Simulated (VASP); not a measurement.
# HfSiO4 in VASP: a series of runs, part 2 of 2

VASP 6.6.1. The steps go on from the part before.

### Step 3. Relaxation of cell and atoms, PBE

This run uses another cell than the first one, of 10.73 Å³/atom.

INCAR reads:

```
PREC = Accurate ; ENCUT = 600
EDIFF = 1E-6 ; ISMEAR = 0
SIGMA = 0.1 ; LREAL = F
LASPH = T ; NELM = 60
ALGO = Normal ; ISIF = 3
LWAVE = F ; LCHARG = F
GGA = PE ; IBRION = 2
NSW = 90 ; EDIFFG = -0.04
```

KPOINTS reads:

```
Automatic mesh
0
Gamma
  4 4 4
```

POSCAR reads:

```
HfSiO4
1.0
   -3.2862501100      3.2862501100      2.9816000500
    3.2862501100     -3.2862501100      2.9816000500
    3.2862501100      3.2862501100     -2.9816000500
Hf Si O
2 2 8
Direct
    0.7500000000      0.2500000000      0.5000000000
    0.0000000000      0.0000000000      0.0000000000
    0.2500000000      0.7500000000      0.5000000000
    0.5000000000      0.5000000000      0.0000000000
    0.1353000000      0.3197999800      0.8155000100
    0.0697999800      0.7542999700      0.6844999900
    0.5042999700      0.3197999800      0.1844999900
    0.0697999800      0.3853000000      0.3155000100
    0.6147000000      0.9302000200      0.6844999900
    0.6802000200      0.8647000000      0.1844999900
    0.2457000300      0.9302000200      0.3155000100
    0.6802000200      0.4957000300      0.8155000100
```

Potentials or basis: VASP PAW PBE potentials, release 64 (Hf_pv, Si, O).

Started as:

```
> cat potpaw_PBE.64/Hf_pv/POTCAR potpaw_PBE.64/Si/POTCAR potpaw_PBE.64/O/POTCAR > POTCAR
> mpirun -np 1 vasp_std > vasp.out
```

Wall time 4.1 min (1 thread of Intel Xeon 6975P-C (Granite Rapids), shared host); peak memory 0.38 GiB.

It converged, with:

```
Free energy                           : -108.6841 eV
Relaxed volume                        : 10.96 Å³/atom
Relaxed cell                          : a = 5.560 Å, b = 5.560 Å, c = 5.560 Å, α = 106.97°, β = 106.97°, γ = 114.60°
Space group after relaxing (to 0.1 Å) : I4_1/amd (No. 141)
Energy gained by relaxing             : 4.9 meV/atom
Ionic steps                           : 8
Pressure after relaxing               : 0.0 GPa
Largest force after relaxing          : 0.023 eV/Å
Band gap on the k mesh                : 5.34 eV (least direct gap 5.70 eV)
```

Forces in eV/Å, atoms in the order of the input:
```
Hf   0.000  0.000  0.000
Hf   0.000  0.000  0.000
Si   0.000  0.000  0.000
Si   0.000  0.000  0.000
O    0.000  0.009 -0.021
O   -0.009  0.000 -0.021
O    0.000 -0.009 -0.021
O    0.009  0.000 -0.021
O    0.000 -0.009  0.021
O   -0.009  0.000  0.021
O    0.000  0.009  0.021
O    0.009  0.000  0.021
```

Stress tensor (GPa, compression positive):
```
 0.02  0.00  0.00
 0.00  0.02  0.00
 0.00  0.00 -0.09
```

Step by step:
| step | energy change (eV) | largest force (eV/Å) | pressure (GPa) | volume (Å³) |
| --- | --- | --- | --- | --- |
| 1 | 0.0000 | 0.5263 | 5.52 | 128.80 |
| 2 | 0.1524 | 1.1431 | -8.36 | 135.81 |
| 3 | -0.0567 | 0.1160 | 0.37 | 131.12 |
| 4 | -0.0567 | 0.1049 | 0.46 | 131.07 |
| 5 | -0.0582 | 0.0697 | -0.24 | 131.67 |
| 6 | -0.0585 | 0.0417 | -0.09 | 131.48 |
| 7 | -0.0585 | 0.0406 | -0.05 | 131.47 |
| 8 | -0.0590 | 0.0230 | -0.02 | 131.48 |

Final structure:
```
CELL_PARAMETERS angstrom
-3.30816 3.30816 3.00339
3.30816 -3.30816 3.00339
3.30816 3.30816 -3.00339
ATOMIC_POSITIONS crystal
Hf 0.75000 0.25000 0.50000
Hf 0.00000 0.00000 0.00000
Si 0.25000 0.75000 0.50000
Si 0.50000 0.50000 0.00000
O 0.13375 0.31870 0.81504
O 0.06870 0.75366 0.68496
O 0.50366 0.31870 0.18496
O 0.06870 0.38375 0.31504
O 0.61625 0.93130 0.68496
O 0.68130 0.86625 0.18496
O 0.24634 0.93130 0.31504
O 0.68130 0.49634 0.81504
```

Levels at points of the mesh, in eV from the valence-band top:
| k point | band 34 | band 35 | band 36 | band 37 | band 38 | band 39 | band 40 | band 41 | band 42 | band 43 |
| --- | --- | --- | --- | --- | --- | --- | --- | --- | --- | --- |
| (0.00, 0.00, 0.00) | -0.68 | -0.59 | -0.59 | -0.54 | 0.00 | 5.70 | 6.01 | 6.01 | 6.11 | 6.11 |
| (0.50, 0.00, 0.00) | -1.12 | -0.94 | -0.80 | -0.26 | -0.20 | 5.59 | 5.74 | 6.46 | 6.63 | 6.73 |
| (0.50, 0.50, 0.00) | -0.98 | -0.90 | -0.90 | -0.59 | -0.59 | 5.35 | 5.35 | 6.42 | 6.42 | 6.42 |
| (0.50, 0.50, 0.50) | -1.30 | -1.08 | -1.08 | -0.88 | -0.88 | 6.17 | 6.17 | 6.46 | 6.46 | 6.62 |

Caveat: spin-orbit coupling is left out, which moves the levels of the heavy elements.

### Step 4. Single point, PBE

INCAR reads:

```
ALGO = Normal
EDIFF = 1E-6
ENCUT = 520
GGA = PE
ISIF = 2
ISMEAR = 0
LASPH = True
LCHARG = False
LREAL = False
LWAVE = False
NBANDS = 50
NELM = 80
PREC = Accurate
SIGMA = 0.1
```

KPOINTS reads:

```
k-points
0
Gamma
  4 4 4
```

POSCAR reads:

```
HfSiO4
1.0
   -3.3226703405      3.3229049815      3.0069944498
    3.3225930768     -3.3227119109      3.0067072648
    3.3228300018      3.3228688438     -3.0067920318
Hf Si O
2 2 8
Direct
    0.7500042806      0.2500036589      0.4999937366
   -0.0000134860     -0.0000095427     -0.0000011539
    0.2500144398      0.7500111175      0.5000130064
    0.4999805601      0.4999855080     -0.0000133121
    0.1347369409      0.3189089747      0.8158151444
    0.0689467149      0.7531107460      0.6842121648
    0.5031269518      0.3189323728      0.1841953676
    0.0689440990      0.3847360432      0.3158297073
    0.6152601363      0.9310634009      0.6841549946
    0.6810407463      0.8652667217      0.1841488478
    0.2468746788      0.9310935232      0.3158305435
    0.6810839373      0.4968974758      0.8158209531
```

Potentials or basis: VASP PAW PBE potentials, release 64 (Hf_pv, Si, O).

Started as:

```
> cat potpaw_PBE.64/Hf_pv/POTCAR potpaw_PBE.64/Si/POTCAR potpaw_PBE.64/O/POTCAR > POTCAR
> mpirun -np 1 vasp_std > vasp.out
```

OUTCAR:

```text
EDIFF = 1E-6
   ENCUT = 520
   GGA = PE
   ISIF = 2
   ISMEAR = 0
   LASPH = True
   LREAL = False
   NELM = 80
   PREC = Accurate

 ion  position               nearest neighbor table
   1  0.750  0.250  0.500-  10 2.14   7 2.14  12 2.14   5 2.14   9 2.28   6 2.28   8 2.28  11 2.28
                             3 3.01   3 3.01   2 3.65   2 3.65   2 3.65   2 3.65
   2  1.000  1.000  1.000-   8 2.14   6 2.14  11 2.14   9 2.14  12 2.28   5 2.28  10 2.28   7 2.28
                             4 3.01   4 3.01   1 3.65   1 3.65   1 3.65   1 3.65
[... 1512 lines left out ...]
 -----------------------------------------------------------------------------
  energy-cutoff  :      520.00
  volume of cell :      132.79
      direct lattice vectors                 reciprocal lattice vectors
    -3.322670341  3.322904981  3.006994450    -0.000001432  0.150466502  0.166282100
     3.322593077 -3.322711911  3.006707265     0.150481630 -0.000008680  0.166288864
     3.322830002  3.322868844 -3.006792032     0.150475955  0.150467952 -0.000002897

 POSITION                                       TOTAL-FORCE (eV/Angst)
 -----------------------------------------------------------------------------------
      0.00004      3.32292      1.50357         0.000258      0.000087     -0.000343
      3.32276      3.32304      3.00684        -0.000006      0.000349      0.000403
      3.32272      0.00018      1.50342        -0.000360     -0.000701     -0.000284
      3.32276      3.32290     -0.00000         0.000539      0.000605      0.001071
      3.32273      2.09892     -1.08897        -0.000067     -0.129681     -0.134837
      4.54671      0.00028      0.41442         0.128914     -0.000242     -0.134380
      0.00001      1.22418      1.91800         0.000086      0.128668     -0.134512
      2.09869      0.00019      0.41447        -0.128728     -0.000529     -0.134371
      3.32257      1.22415      2.59241         0.000442      0.129748      0.134897
      1.22395     -0.00010      4.09579         0.128740      0.000435      0.133807
      3.32281     -1.22395      2.59224        -0.000310     -0.128598      0.134336
      2.09881      3.32300      1.08904        -0.129509     -0.000141      0.134213
 -----------------------------------------------------------------------------------
    total drift:                               -0.000002      0.000011     -0.000015

  FREE ENERGIE OF THE ION-ELECTRON SYSTEM (eV)
  ---------------------------------------------------
  free  energy   TOTEN  =      -108.6581332215 eV

  energy  without entropy=     -108.6581332215  energy(sigma->0) =     -108.65813322
```

stdout:

```text
POSCAR found type information on POSCAR HfSiO
 POSCAR found :  3 types and      12 ions
 scaLAPACK will be used
 -----------------------------------------------------------------------------
|                                                                             |
|           W    W    AA    RRRRR   N    N  II  N    N   GGGG   !!!           |
[... 18 lines left out ...]
|                                                                             |
 -----------------------------------------------------------------------------

 LDA part: xc-table for (Slater+PW92), standard interpolation
 POSCAR, INCAR and KPOINTS ok, starting setup
 FFT: planning ... GRIDC
 FFT: planning ... GRID_SOFT
 FFT: planning ... GRID
 WAVECAR not read
 entering main loop
```

It took 2.3 min on 1 thread of Intel Xeon 6975P-C (Granite Rapids), shared host; peak memory 0.37 GiB.

Results:

* Free energy: -108.6581 eV
* Pressure: -1.6 GPa
* Largest force: 0.187 eV/Å
* Band gap on the k mesh: 5.27 eV (least direct gap 5.60 eV)

Forces in eV/Å, atoms in the order of the input:
```
Hf   0.000  0.000  0.000
Hf   0.000  0.000  0.000
Si   0.000 -0.001  0.000
Si   0.001  0.001  0.001
O    0.000 -0.130 -0.135
O    0.129  0.000 -0.134
O    0.000  0.129 -0.135
O   -0.129 -0.001 -0.134
O    0.000  0.130  0.135
O    0.129  0.000  0.134
O    0.000 -0.129  0.134
O   -0.130  0.000  0.134
```

Stress tensor (GPa, compression positive):
```
-1.69  0.00  0.00
 0.00 -1.71  0.00
 0.00  0.00 -1.33
```

Caveat: spin-orbit coupling is left out, which moves the levels of the heavy elements. A k mesh can miss the band edges.

### Step 5. The runs side by side

```csv
task,cell,k mesh,cutoff (eV),smearing,gap on the mesh (eV),pressure (GPa),relaxed volume (Å³/atom),largest force (eV/Å)
relaxation of cell and atoms,"relaxed from a = 5.579 Å, angles 106.9, 106.9, 114.8°, 12 atoms, atomic positions A",6 × 6 × 6,600,gaussian 0.01 eV,5.34,0.0,10.96,-
relaxation of cell and atoms,"relaxed from a = 5.522 Å, angles 107.0, 107.0, 114.6°, 12 atoms, atomic positions B",4 × 4 × 4,600,gaussian 0.1 eV,5.34,0.0,10.96,0.02
single point,"a = 5.579 Å, angles 106.9, 106.9, 114.8°, 12 atoms, atomic positions A",4 × 4 × 4,520,gaussian 0.1 eV,5.27,-1.6,-,0.19
```

Alike in all rows: level PBE; potentials or basis VASP PAW PBE potentials, release 64 (Hf_pv, Si, O); no spin polarisation.

Caveats: spin-orbit coupling is left out, which moves the levels of the heavy elements.

Total energies depend on the potentials used, so only differences within one code and one set of settings carry meaning.
